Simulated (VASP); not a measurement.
# K4Au4F15 (a cell with a defect) in VASP: single point with LDA

Aim: the single point of K4Au4F15 (a cell with a defect) with LDA.

Everything below comes from runs of VASP 6.6.1. Logs are shortened: lines on timing, memory, paths and dates and some standing lists are left out, and cuts for length are marked.

## (1) The cell of the first run

The cell holds a defect, 23 atoms: a = 7.008 Å, b = 7.008 Å, c = 14.017 Å, α = 130.05°, β = 130.05°, γ = 73.33°.

## (2) Single point, LDA

Contents of INCAR:

```
PREC = Accurate
ENCUT = 520
EDIFF = 1E-6
ISMEAR = 1
SIGMA = 0.15
LREAL = Auto
LASPH = T
NELM = 100
ALGO = Normal
ISIF = 2
LWAVE = F
LCHARG = F
NBANDS = 110
LUSENCCL = F
```

Contents of KPOINTS:

```
regular mesh
0
Gamma
  3 3 2
```

Contents of POSCAR:

```
K4Au4F15
1.0
   -2.9590812200      2.9590812200      5.6217603200
    2.9590812200     -2.9590812200      5.6217603200
    5.9181624400      5.9181624400    -11.2435206400
F K Au
15 4 4
Direct
    0.7727971365      0.2811859262      0.4128459678
    0.2803019623      0.4594286778      0.2500920708
    0.4469873663      0.9550672020      0.0871573745
    0.9480025181      0.7820442481      0.2501411570
    0.7159575584      0.5372862206      0.2499524160
    0.0465836309      0.2151491291      0.2499563023
    0.5335008221      0.0472280932      0.4147561891
    0.7867177142      0.2903094068      0.9139891909
    0.3237408678      0.4507176123      0.7501009891
    0.4595402006      0.9633756445      0.5866053923
    0.9419659305      0.7813787534      0.7498904508
    1.2046595587      0.7180238793      1.0860272196
    0.2313418947      0.7136116919      0.5865130495
    0.0646155509      0.2027060491      0.7500402439
    0.5579180943      0.0398523888      0.9132300025
    0.2474146771      0.2418120934     -0.0052591493
    0.7463205489      0.7585674247      0.0091640776
    0.2281083607      0.2406174800      0.4910114465
    0.7578887943      0.7526373331      0.5052699263
    0.4888214988      0.0003504524      0.2501880465
   -0.0017750476      0.4985130114      0.2500272703
    0.5067503801      0.0043885355      0.7500798677
    0.0159235290      0.4909346542      0.7499301591
```

Potentials or basis: VASP PAW LDA potentials, release 64 (F, K_sv, Au).

Launch:

```
cat potpaw_LDA.64/F/POTCAR potpaw_LDA.64/K_sv/POTCAR potpaw_LDA.64/Au/POTCAR > POTCAR
mpirun -np 1 vasp_std > vasp.out
```

OUTCAR:

```text
PREC = Accurate
   ENCUT = 520
   EDIFF = 1E-6
   ISMEAR = 1
   LREAL = Auto
   LASPH = T
   NELM = 100
   ISIF = 2

 ion  position               nearest neighbor table
   1  0.773  0.281  0.413-  20 1.91  18 2.62  19 2.66
   2  0.280  0.459  0.250-  21 1.92  19 2.70  16 2.70
   3  0.447  0.955  0.087-  20 1.91  17 2.62  16 2.66
   4  0.948  0.782  0.250-  21 1.92  17 2.59  18 2.59
   5  0.716  0.537  0.250-  21 1.92  16 2.67  19 2.67
   6  0.047  0.215  0.250-  21 1.92  17 2.62  18 2.62
   7  0.534  0.047  0.415-  20 1.92  18 2.64  19 2.70
   8  0.787  0.290  0.914-  22 1.92  17 2.64  16 2.64
   9  0.324  0.451  0.750-  23 2.09  17 2.52  18 2.52
  10  0.460  0.963  0.587-  22 1.92  18 2.64  19 2.64
  11  0.942  0.781  0.750-  23 1.95  19 2.65  16 2.65
  12  0.205  0.718  0.086-  20 1.92  17 2.64  16 2.70
  13  0.231  0.714  0.587-  22 1.92  18 2.66  19 2.72
  14  0.065  0.203  0.750-  23 1.95  19 2.61  16 2.61
  15  0.558  0.040  0.913-  22 1.92  17 2.66  16 2.72
  16  0.247  0.242  0.995-  14 2.61   8 2.64  11 2.65   3 2.66   5 2.67  12 2.70   2 2.70  15 2.72

  17  0.746  0.759  0.009-   9 2.52   4 2.59   3 2.62   6 2.62   8 2.64  12 2.64  15 2.66
  18  0.228  0.241  0.491-   9 2.52   4 2.59   1 2.62   6 2.62  10 2.64   7 2.64  13 2.66
  19  0.758  0.753  0.505-  14 2.61  10 2.64  11 2.65   1 2.66   5 2.67   7 2.70   2 2.70  13 2.72

  20  0.489  0.000  0.250-   1 1.91   3 1.91  12 1.92   7 1.92
  21  0.998  0.499  0.250-   4 1.92   6 1.92   2 1.92   5 1.92
  22  0.507  0.004  0.750-  10 1.92   8 1.92  15 1.92  13 1.92
  23  0.016  0.491  0.750-  14 1.95  11 1.95   9 2.09

  LATTYP: Found a base centered orthorhombic cell.
 ALAT       =     8.3695455870
 B/A-ratio  =     1.3433848377
 C/A-ratio  =     1.0000000000

  Lattice vectors:

 A1 = (  -2.9590812200,   2.9590812200,  -5.6217603200)
 A2 = (  -2.9590812200,   2.9590812200,   5.6217603200)
 A3 = (   5.9181624400,   5.9181624400,  -0.0000000000)

Analysis of symmetry for initial positions (statically):
=====================================================================
 Subroutine PRICEL returns:
 Original cell was already a primitive cell.

 Routine SETGRP: Setting up the symmetry group for a
 base centered orthorhombic supercell.

 Subroutine GETGRP returns: Found  1 space group operations
 (whereof  1 operations were pure point group operations)
 out of a pool of  8 trial point group operations.

The static configuration has the point symmetry C_1 .

Analysis of symmetry for dynamics (positions and initial velocities):
=====================================================================
 Subroutine PRICEL returns:
 Original cell was already a primitive cell.

 Routine SETGRP: Setting up the symmetry group for a
 base centered orthorhombic supercell.

 Subroutine GETGRP returns: Found  1 space group operations
 (whereof  1 operations were pure point group operations)
 out of a pool of  8 trial point group operations.

The dynamic configuration has the point symmetry C_1 .

 Subroutine INISYM returns: Found  1 space group operations
 (whereof  1 operations are pure point group operations),
 and found     1 'primitive' translations

----------------------------------------------------------------------------------------

                                     Primitive cell

  volume of cell :     393.8003

  direct lattice vectors                    reciprocal lattice vectors
    -2.959081220  2.959081220  5.621760320     0.000000000  0.168971367  0.088940113
     2.959081220 -2.959081220  5.621760320     0.168971367  0.000000000  0.088940113
     5.918162440  5.918162440-11.243520640     0.084485684  0.084485684  0.000000000

  length of vectors
     7.008317375  7.008317375 14.016634750     0.190949383  0.190949383  0.119480800

  position of ions in fractional coordinates (direct lattice)
     0.772797137  0.281185926  0.412845968
     0.280301962  0.459428678  0.250092071
     0.446987366  0.955067202  0.087157375
[... 76 lines left out ...]
|                                                                             |
|     Your reciprocal lattice and k-lattice belong to different lattice       |
|     classes:                                                                |
|                                                                             |
|        The reciprocal lattice is base centered orthorhombic,                |
|        whereas your k-lattice is base-centered monoclinic.                  |
|                                                                             |
|     Results are often still useful ...                                      |
|                                                                             |
 -----------------------------------------------------------------------------

 WARNING: IBZKPT: internal override: KBLOWUP is changed to .FALSE.
      ... skipping the blow-up phase ...

 Subroutine IBZKPT returns following result:
 ===========================================

 Found     10 irreducible k-points:

 Following reciprocal coordinates:
            Coordinates               Weight
  0.000000  0.000000  0.000000      1.000000
  0.333333  0.000000  0.000000      2.000000
  0.000000  0.333333  0.000000      2.000000
  0.333333  0.333333  0.000000      2.000000
 -0.333333  0.333333  0.000000      2.000000
  0.000000  0.000000  0.500000      1.000000
  0.333333  0.000000  0.500000      2.000000
  0.000000  0.333333  0.500000      2.000000
  0.333333  0.333333  0.500000      2.000000
 -0.333333  0.333333  0.500000      2.000000
   k-points           NKPTS =     10   k-points in BZ     NKDIM =     10   number of bands    NBANDS=    110
   number of dos      NEDOS =    301   number of ions     NIONS =     23
   total plane-waves  NPLWV = 314928
   dimension x,y,z NGX =    54 NGY =   54 NGZ =  108
   dimension x,y,z NGXF=   108 NGYF=  108 NGZF=  216
   ions per type =              15   4   4
   NGX,Y,Z   is equivalent  to a cutoff of  12.81, 12.81, 12.81 a.u.
   NGXF,Y,Z  is equivalent  to a cutoff of  25.62, 25.62, 25.62 a.u.
 SYSTEM =  unknown system
   PREC   = accura    normal or accurate (medium, high low for compatibility)
   ISTART =      0    job   : 0-new  1-cont  2-samecut
   ICHARG =      2    charge: 1-file 2-atom 10-const
   ISPIN  =      1    spin polarized calculation?
   LNONCOLLINEAR =      F non collinear calculations
   LSORBIT =      F    spin-orbit coupling
   LASPH  =      T    aspherical Exc in radial PAW
   ENCUT  =  520.0 eV  38.22 Ry    6.18 a.u.  13.03 13.03 26.06*2*pi/ulx,y,z
   NELM   =    100;   NELMIN=  2; NELMDL= -5     # of ELM steps
   EDIFF  = 0.1E-05   stopping-criterion for ELM
   LREAL  =      T    real-space projection
   EDIFFG = 0.1E-04   stopping-criterion for IOM
   NSW    =      0    number of steps for IOM
   IBRION =     -1    ionic relax: 0-MD 1-quasi-New 2-CG
   NFREE  =      0    steps in history (QN), initial steepest desc. (CG)
   ISIF   =      2    stress and relaxation
   ISYM   =      2    0-nonsym 1-usesym 2-fastsym
   POTIM  = 0.5000    time-step for ionic-motion
   TEBEG  =    0.0;   TEEND  =   0.0 temperature during run
   PSTRESS=    0.0 pullay stress
   NELECT =     185.0000    total number of electrons
   NUPDOWN=      -1.0000    fix difference up-down
   EMIN   =  10.00;   EMAX   =-10.00  energy-range for DOS
   EFERMI =   0.00;   METHOD = LEGACY
   ISMEAR =     1;   SIGMA  =   0.15  broadening in eV -4-tet -1-fermi 0-gaus
   EFERMI_NEDOS =   21; number of points for ismear=-14 and -15
   IALGO  =     38    algorithm
   IMIX   =      4    mixing-type and parameters
     AMIX     =   0.40;   BMIX     =  1.00
     AMIX_MAG =   1.60;   BMIX_MAG =  1.00
  volume/ion in A,a.u.               =      17.12       115.54
  Fermi-wavevector in a.u.,A,eV,Ry     =   1.272643  2.404947 22.036283  1.619621
  Thomas-Fermi vector in A             =   2.405510
   LORBIT       =      0    0 simple, 1 ext, 2 COOP (PROOUT), +10 PAW based schemes
   GGA     = CA    functional components
   LHFCALC =     F    Hartree Fock is set to
   AEXX    =    0.0000 exact exchange contribution
   IVDW    =     0    specifies the selected vdW correction
   LEPSILON=     F    determine dielectric tensor
   LRPA    =     F    only Hartree local field effects (RPA)
 non-spin polarized calculation
 Methfessel and Paxton  Order N= 1 SIGMA  =   0.15
  energy-cutoff  :      520.00
  volume of cell :      393.80
 maximum number of plane-waves:     10625
 NGX is ok and might be reduce to    54
   NGX = 27   NGY = 27   NGZ = 53

 number of electron     184.9999994 magnetization

 Free energy of the ion-electron system (eV)
  ---------------------------------------------------
  ext. energy  EPLUGINS =         0.00000000
  ---------------------------------------------------
  free energy    TOTEN  =       -96.14968499 eV

  energy without entropy =      -96.11264259  energy(sigma->0) =      -96.13733752

 E-fermi :  -0.3914     XC(G=0):  -9.4054

 val. band max:       -0.4314254605   @ k =   0.0000   0.3333   0.0000
 cond. band min:      -0.3847678821   @ k =   0.3333   0.0000   0.0000
 fundamental gap:      0.0466575784
 Fermi energy:        -0.3913969009

 k-point     1 :       0.0000    0.0000    0.0000
  band No.  band energies     occupation
      1     -27.4895      2.00000
      2     -27.4662      2.00000
      3     -27.3532      2.00000
      4     -27.3329      2.00000
      5     -23.1185      2.00000
      6     -23.0236      2.00000
[... 1059 lines left out ...]
    103       6.9215      0.00000
    104       7.0272      0.00000
 [bands above 104 left out]

------------------------ aborting loop because EDIFF is reached ----------------------------------------

  FORCE on cell =-STRESS in cart. coord.  units (eV):
  Direction    XX          YY          ZZ          XY          YZ          ZX
  --------------------------------------------------------------------------------------
  -------------------------------------------------------------------------------------
  Total       -2.6436679     -2.6413005     -1.8570757      0.0845771     -0.0861100      0.0904749
  in kB      -10.7557672    -10.7461353     -7.5555157      0.3441021     -0.3503386      0.3680973
  external PRESSURE =      -9.6858061 kB  Pullay stress =       0.0000000 kB

 VOLUME and BASIS-vectors are now :
 -----------------------------------------------------------------------------
  energy-cutoff  :      520.00
  volume of cell :      393.80
      direct lattice vectors                 reciprocal lattice vectors
    -2.959081220  2.959081220  5.621760320     0.000000000  0.168971367  0.088940113
     2.959081220 -2.959081220  5.621760320     0.168971367  0.000000000  0.088940113
     5.918162440  5.918162440-11.243520640     0.084485684  0.084485684  0.000000000

 POSITION                                       TOTAL-FORCE (eV/Angst)
 -----------------------------------------------------------------------------------
      0.98857      3.89801      1.28340         0.090404      0.088991      0.118323
      2.01014      0.95004      1.34667        -0.087641      0.087948      0.120274
      2.01926     -0.98764      6.90206        -0.088350     -0.089661      0.117583
      0.98929      1.97146      6.91344         0.088974     -0.089324      0.108748
      0.95056      2.00796      4.23509         0.083468     -0.083236     -0.116441
      1.97808      0.98048     -1.33899        -0.091085      0.091043     -0.115699
[... 15 lines left out ...]
      2.95257      5.92562     -5.56004         0.010880     -0.011776     -0.002323
      5.84381      3.03261     -5.58242         0.018252     -0.017981     -0.020214
 -----------------------------------------------------------------------------------
    total drift:                               -0.003135      0.005969     -0.002071

  FREE ENERGIE OF THE ION-ELECTRON SYSTEM (eV)
  ---------------------------------------------------
  free  energy   TOTEN  =       -96.1496849909 eV

  energy  without entropy=      -96.1126425875  energy(sigma->0) =      -96.13733752
```

Run time: 2.7 min. Hardware: 1 × NVIDIA H100 80GB with 1 thread of AMD EPYC 7R13 (Zen 3), shared host; peak memory 1.7 GiB.

What came out:

```
Free energy            : -96.1497 eV
Pressure               : -1.0 GPa
Largest force          : 0.173 eV/Å
Band gap on the k mesh : zero (an odd number of electrons rules out a gap without spin polarisation)
```

Forces on the atoms (eV/Å):
```
F    0.090  0.089  0.118
F   -0.088  0.088  0.120
F   -0.088 -0.090  0.118
F    0.089 -0.089  0.109
F    0.083 -0.083 -0.116
F   -0.091  0.091 -0.116
F    0.091  0.090 -0.114
F    0.088  0.090  0.113
F   -0.026  0.027  0.027
F   -0.089 -0.089  0.113
F    0.092 -0.092  0.084
F   -0.091 -0.091 -0.115
F   -0.091 -0.081 -0.112
F   -0.076  0.076 -0.101
F    0.082  0.091 -0.113
K   -0.001  0.002 -0.001
K    0.000  0.004  0.007
K   -0.004 -0.001  0.008
K   -0.002  0.001  0.000
Au   0.000 -0.001 -0.007
Au   0.002 -0.002  0.002
Au   0.011 -0.012 -0.002
Au   0.018 -0.018 -0.020
```

Stress tensor (GPa, compression positive):
```
-1.08  0.03  0.04
 0.03 -1.07 -0.04
 0.04 -0.04 -0.76
```

Caveat: the k points lie up to 0.38 Å⁻¹ apart, too coarse for converged energies and pressures of a metal; spin-orbit coupling is left out, which moves the levels of the heavy elements; an odd number of electrons without spin polarisation forces a metal; a magnetic or distorted state may lie lower.

The gap in the log of VASP goes by the Fermi energy; the results here count the filled bands.